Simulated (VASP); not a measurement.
LaPPd3, 20 atoms in the cell. Symmetry: I-43m, No. 217, cubic system. Conventional cell: a = 9.115 Å, b = 9.115 Å, c = 9.115 Å, α = 90.00°, β = 90.00°, γ = 90.00°. La (site symmetry -43m) has 4 P at 3.00 Å and 12 Pd at 3.50 Å within 4.0 Å. Within 3.9 Å of La (site symmetry -42m) lie 12 Pd at 3.00 to 3.26 Å and 4 P at 3.74 Å. Pd (site symmetry m) has 2 P at 2.39 to 2.45 Å and 6 Pd at 2.88 to 3.05 Å and 3 La at 3.00 to 3.26 Å within 3.3 Å. P (site symmetry 3m) has 6 Pd at 2.39 to 2.45 Å and 1 La at 3.00 Å within 3.2 Å. 

- Program: VASP 6.6.1
- Task: single point
- Functional: PBE
- Potentials or basis: VASP PAW PBE potentials, release 64 (La, Pd, P)
- Cutoff: 520 eV
- k mesh: 6 × 6 × 6
- Occupations: fermi-dirac, width 0.15 eV
- Spin: no spin polarisation
- Dipole correction: no
- Further INCAR settings: LREAL = Auto; ALGO = Normal; EDIFF = 1e-06; NBANDS = 108

Potentials or basis: VASP PAW PBE potentials, release 64 (La, Pd, P).

Run with:

```console
$ cat potpaw_PBE.64/La/POTCAR potpaw_PBE.64/Pd/POTCAR potpaw_PBE.64/P/POTCAR > POTCAR
$ mpirun -np 1 vasp_std > vasp.out
```

Hardware: 1 thread of Intel Xeon 8481C, on a shared host.

Q: Estimate the wall time of this run.

A: Run time: 35 min on 1 thread of Intel Xeon 8481C, on a shared host, peak memory 0.76 GiB. Counts: scf iterations 17, k points 16.
